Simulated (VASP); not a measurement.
# Pt (Im-3m) in VASP: further runs

The runs below take Pt through single point, with PBE.

Program: VASP 6.6.1. These are calculated values, not measurements. Logs are shortened: lines on timing, memory, paths and dates and some standing lists are left out, and cuts for length are marked.

**1. The cell of the first run**

The structure is cubic, space group Im-3m (No. 229). Conventional cell: a = 3.033 Å, b = 3.033 Å, c = 3.033 Å, α = 90.00°, β = 90.00°, γ = 90.00°. Within 3.5 Å of Pt (site symmetry m-3m) lie 14 Pt at 2.63 to 3.03 Å.

This isn't the form of Pt at room conditions, which is fcc.

**2. Single point, PBE (13.95 Å³/atom)**

INCAR reads:

```
PREC = Accurate
ENCUT = 500
EDIFF = 1E-6
ISMEAR = -1
SIGMA = 0.1
LREAL = False
LASPH = True
NELM = 120
ALGO = Normal
ISIF = 2
LWAVE = False
LCHARG = False
GGA = PE
NBANDS = 11
GGA_COMPAT = False
```

KPOINTS reads:

```
regular mesh
0
Gamma
  16 16 16
```

POSCAR reads:

```
Pt
1.0
   -1.5164683472      1.5164683472      1.5164683472
    1.5164683472     -1.5164683472      1.5164683472
    1.5164683472      1.5164683472     -1.5164683472
Pt
1
Direct
    0.0000000000      0.0000000000      0.0000000000
```

Potentials or basis: VASP PAW PBE potentials, release 64 (Pt).

Command:

```console
$ cat potpaw_PBE.64/Pt/POTCAR > POTCAR
$ mpirun -np 1 vasp_std > vasp.out
```

OUTCAR:

```text
PREC = Accurate
   ENCUT = 500
   EDIFF = 1E-6
   ISMEAR = -1
   LREAL = False
   LASPH = True
   NELM = 120
   ISIF = 2
   GGA = PE

 ion  position               nearest neighbor table
   1  0.000  0.000  0.000-

  LATTYP: Found a body centered cubic cell.
 ALAT       =     3.0329366944

  Lattice vectors:

 A1 = (  -1.5164683472,   1.5164683472,   1.5164683472)
 A2 = (   1.5164683472,  -1.5164683472,   1.5164683472)
 A3 = (   1.5164683472,   1.5164683472,  -1.5164683472)

Analysis of symmetry for initial positions (statically):
=====================================================================
 Subroutine PRICEL returns:
 Original cell was already a primitive cell.

 Routine SETGRP: Setting up the symmetry group for a
 body centered cubic supercell.

 Subroutine GETGRP returns: Found 48 space group operations
 (whereof 48 operations were pure point group operations)
 out of a pool of 48 trial point group operations.

The static configuration has the point symmetry O_h .

Analysis of symmetry for dynamics (positions and initial velocities):
=====================================================================
 Subroutine PRICEL returns:
 Original cell was already a primitive cell.

 Routine SETGRP: Setting up the symmetry group for a
 body centered cubic supercell.

 Subroutine GETGRP returns: Found 48 space group operations
 (whereof 48 operations were pure point group operations)
 out of a pool of 48 trial point group operations.

The dynamic configuration has the point symmetry O_h .

 Subroutine INISYM returns: Found 48 space group operations
 (whereof 48 operations are pure point group operations),
 and found     1 'primitive' translations

----------------------------------------------------------------------------------------

                                     Primitive cell

  volume of cell :      13.9495

  direct lattice vectors                    reciprocal lattice vectors
    -1.516468347  1.516468347  1.516468347     0.000000000  0.329713443  0.329713443
     1.516468347 -1.516468347  1.516468347     0.329713443  0.000000000  0.329713443
     1.516468347  1.516468347 -1.516468347     0.329713443  0.329713443  0.000000000

  length of vectors
     2.626600225  2.626600225  2.626600225     0.466285223  0.466285223  0.466285223

  position of ions in fractional coordinates (direct lattice)
     0.000000000  0.000000000  0.000000000

  ion indices of the primitive-cell ions
   primitive index   ion index
                 1           1

----------------------------------------------------------------------------------------

 KPOINTS: regular mesh

Automatic generation of k-mesh.
 Grid dimensions read from file:
 generate k-points for:   16   16   16

 Generating k-lattice:

  Cartesian coordinates                     Fractional coordinates (reciprocal lattice)
     0.000000000  0.020607090  0.020607090     0.062500000  0.000000000  0.000000000
     0.020607090  0.000000000  0.020607090     0.000000000  0.062500000  0.000000000
     0.020607090  0.020607090  0.000000000     0.000000000  0.000000000  0.062500000

  Length of vectors
     0.029142826  0.029142826  0.029142826

  Shift w.r.t. Gamma in fractional coordinates (k-lattice)
     0.000000000  0.000000000  0.000000000

 Subroutine IBZKPT returns following result:
 ===========================================

 Found    145 irreducible k-points:

 Following reciprocal coordinates:
            Coordinates               Weight
  0.000000  0.000000  0.000000      1.000000
  0.062500  0.000000  0.000000     12.000000
  0.125000  0.000000  0.000000     12.000000
  0.187500  0.000000  0.000000     12.000000
  0.250000  0.000000  0.000000     12.000000
  0.312500  0.000000  0.000000     12.000000
[... 16 lines left out ...]
  0.187500  0.187500  0.000000     24.000000
  0.250000  0.187500 -0.000000     48.000000
 [... further k-points ...]
   k-points           NKPTS =    145   k-points in BZ     NKDIM =    145   number of bands    NBANDS=     11
   number of dos      NEDOS =    301   number of ions     NIONS =      1
   total plane-waves  NPLWV =   8000
   dimension x,y,z NGX =    20 NGY =   20 NGZ =   20
   dimension x,y,z NGXF=    40 NGYF=   40 NGZF=   40
   ions per type =               1
   NGX,Y,Z   is equivalent  to a cutoff of  12.66, 12.66, 12.66 a.u.
   NGXF,Y,Z  is equivalent  to a cutoff of  25.32, 25.32, 25.32 a.u.
 SYSTEM =  unknown system
   PREC   = accura    normal or accurate (medium, high low for compatibility)
   ISTART =      0    job   : 0-new  1-cont  2-samecut
   ICHARG =      2    charge: 1-file 2-atom 10-const
   ISPIN  =      1    spin polarized calculation?
   LNONCOLLINEAR =      F non collinear calculations
   LSORBIT =      F    spin-orbit coupling
   LASPH  =      T    aspherical Exc in radial PAW
   ENCUT  =  500.0 eV  36.75 Ry    6.06 a.u.   4.79  4.79  4.79*2*pi/ulx,y,z
   NELM   =    120;   NELMIN=  2; NELMDL= -5     # of ELM steps
   EDIFF  = 0.1E-05   stopping-criterion for ELM
   LREAL  =      F    real-space projection
   EDIFFG = 0.1E-04   stopping-criterion for IOM
   NSW    =      0    number of steps for IOM
   IBRION =     -1    ionic relax: 0-MD 1-quasi-New 2-CG
   NFREE  =      0    steps in history (QN), initial steepest desc. (CG)
   ISIF   =      2    stress and relaxation
   ISYM   =      2    0-nonsym 1-usesym 2-fastsym
   POTIM  = 0.5000    time-step for ionic-motion
   TEBEG  =    0.0;   TEEND  =   0.0 temperature during run
   PSTRESS=    0.0 pullay stress
   NELECT =      10.0000    total number of electrons
   NUPDOWN=      -1.0000    fix difference up-down
   EMIN   =  10.00;   EMAX   =-10.00  energy-range for DOS
   EFERMI =   0.00;   METHOD = LEGACY
   ISMEAR =    -1;   SIGMA  =   0.10  broadening in eV -4-tet -1-fermi 0-gaus
   EFERMI_NEDOS =   21; number of points for ismear=-14 and -15
   IALGO  =     38    algorithm
   IMIX   =      4    mixing-type and parameters
     AMIX     =   0.40;   BMIX     =  1.00
     AMIX_MAG =   1.60;   BMIX_MAG =  1.00
  volume/ion in A,a.u.               =      13.95        94.14
  Fermi-wavevector in a.u.,A,eV,Ry     =   1.465170  2.768771 29.207959  2.146724
  Thomas-Fermi vector in A             =   2.581059
   LORBIT       =      0    0 simple, 1 ext, 2 COOP (PROOUT), +10 PAW based schemes
   GGA     = PE    functional components
   LHFCALC =     F    Hartree Fock is set to
   AEXX    =    0.0000 exact exchange contribution
   IVDW    =     0    specifies the selected vdW correction
   LEPSILON=     F    determine dielectric tensor
   LRPA    =     F    only Hartree local field effects (RPA)
 non-spin polarized calculation
  energy-cutoff  :      500.00
  volume of cell :       13.95
 maximum number of plane-waves:       370
   NGX =  9   NGY =  9   NGZ =  9

 number of electron      10.0000000 magnetization

 Free energy of the ion-electron system (eV)
  ---------------------------------------------------
  ext. energy  EPLUGINS =         0.00000000
  ---------------------------------------------------
  free energy    TOTEN  =        -5.79710886 eV

  energy without entropy =       -5.76346134  energy(sigma->0) =       -5.78028510

 E-fermi :  12.5980     XC(G=0): -13.9547

 val. band max:       12.5955152271   @ k =   0.2500   0.0625   0.0625
 cond. band min:      12.6150350365   @ k =  -0.4375   0.5000   0.3750
 fundamental gap:      0.0195198093
 Fermi energy:        12.5979881749

 k-point     1 :       0.0000    0.0000    0.0000
  band No.  band energies     occupation
      1       1.7199      2.00000
      2       8.3590      2.00000
      3       8.3590      2.00000
      4       8.3590      2.00000
      5      11.3369      1.99999
      6      11.3369      1.99999
      7      29.5577      0.00000
      8      29.5577      0.00000
      9      29.5577      0.00000
     10      41.2556      0.00000
     11      41.2556      0.00000

 k-point     2 :       0.0625    0.0000    0.0000
  band No.  band energies     occupation
      1       1.9001      2.00000
      2       8.2812      2.00000
      3       8.3569      2.00000
      4       8.5116      2.00000
      5      11.2315      2.00000
      6      11.3418      1.99999
      7      29.6612      0.00000
      8      29.7851      0.00000
      9      29.8356      0.00000
     10      39.2146      0.00000
     11      40.0419      0.00000

 k-point     3 :       0.1250    0.0000    0.0000
  band No.  band energies     occupation
      1       2.4186      2.00000
      2       8.0661      2.00000
      3       8.3359      2.00000
      4       8.9610      2.00000
      5      10.9990      2.00000
      6      11.3601      1.99999
      7      29.8391      0.00000
      8      30.2138      0.00000
      9      30.6455      0.00000
     10      37.2164      0.00000
     11      37.9818      0.00000

 k-point     4 :       0.1875    0.0000    0.0000
  band No.  band energies     occupation
      1       3.1937      2.00000
      2       7.7601      2.00000
      3       8.2946      2.00000
      4       9.6810      2.00000
      5      10.8208      2.00000
      6      11.4005      1.99999
      7      29.6673      0.00000
      8      29.9590      0.00000
      9      31.9213      0.00000
     10      36.2748      0.00000
     11      36.6064      0.00000
[... 239 lines left out ...]
 k-point    22 :       0.4375    0.1250    0.0000
  band No.  band energies     occupation
      1       5.1653      2.00000
      2       6.7714      2.00000
      3      10.2363      2.00000
      4      11.0785      2.00000
      5      12.3909      1.77612
      6      15.8437      0.00000
      7      19.7097      0.00000
      8      25.9573      0.00000
      9      28.5513      0.00000
     10      36.9877      0.00000
     11      38.2313      0.00000

 k-point    23 :       0.1875    0.1875    0.0000
  band No.  band energies     occupation
      1       5.2125      2.00000
      2       7.4346      2.00000
      3       7.6745      2.00000
      4      10.6139      2.00000
      5      11.7399      1.99962
      6      12.6799      0.61187
      7      26.1181      0.00000
      8      28.1786      0.00000
      9      31.0355      0.00000
     10      33.2441      0.00000
     11      38.5500      0.00000

 k-point    24 :       0.2500    0.1875   -0.0000
  band No.  band energies     occupation
      1       5.6185      2.00000
      2       7.1941      2.00000
      3       8.1060      2.00000
      4      10.7816      2.00000
      5      11.8257      1.99912
      6      14.1400      0.00000
      7      23.8591      0.00000
      8      26.9399      0.00000
      9      29.9306      0.00000
     10      34.2171      0.00000
     11      38.8583      0.00000

 [... further k-points ...]

------------------------ aborting loop because EDIFF is reached ----------------------------------------

  FORCE on cell =-STRESS in cart. coord.  units (eV):
  Direction    XX          YY          ZZ          XY          YZ          ZX
  --------------------------------------------------------------------------------------
  -------------------------------------------------------------------------------------
  Total        3.6744063      3.6744063      3.6744063     -0.0000000      0.0000000     -0.0000000
  in kB      422.0245555    422.0245555    422.0245555     -0.0000000      0.0000000     -0.0000000
  external PRESSURE =     422.0245555 kB  Pullay stress =       0.0000000 kB

 VOLUME and BASIS-vectors are now :
 -----------------------------------------------------------------------------
  energy-cutoff  :      500.00
  volume of cell :       13.95
      direct lattice vectors                 reciprocal lattice vectors
    -1.516468347  1.516468347  1.516468347     0.000000000  0.329713443  0.329713443
     1.516468347 -1.516468347  1.516468347     0.329713443  0.000000000  0.329713443
     1.516468347  1.516468347 -1.516468347     0.329713443  0.329713443  0.000000000

 POSITION                                       TOTAL-FORCE (eV/Angst)
 -----------------------------------------------------------------------------------
      0.00000      0.00000      0.00000         0.000000     -0.000000      0.000000
 -----------------------------------------------------------------------------------
    total drift:                                0.000000      0.000000      0.000000

  FREE ENERGIE OF THE ION-ELECTRON SYSTEM (eV)
  ---------------------------------------------------
  free  energy   TOTEN  =        -5.7971088613 eV

  energy  without entropy=       -5.7634613387  energy(sigma->0) =       -5.78028510
```

Run time: 18 s. Hardware: 1 thread of Intel Xeon 8481C, shared host; peak memory 0.14 GiB.

What came out:

| Item | Value |
| --- | --- |
| Free energy | -5.7971 eV |
| Pressure | 42.2 GPa |
| Band gap on the k mesh | zero (bands 5 and 6 overlap by 2.66 eV) |

Caveat: the cell stands under pressure; spin-orbit coupling is left out, which moves the levels of the heavy elements.

[end of part 1 of 2]
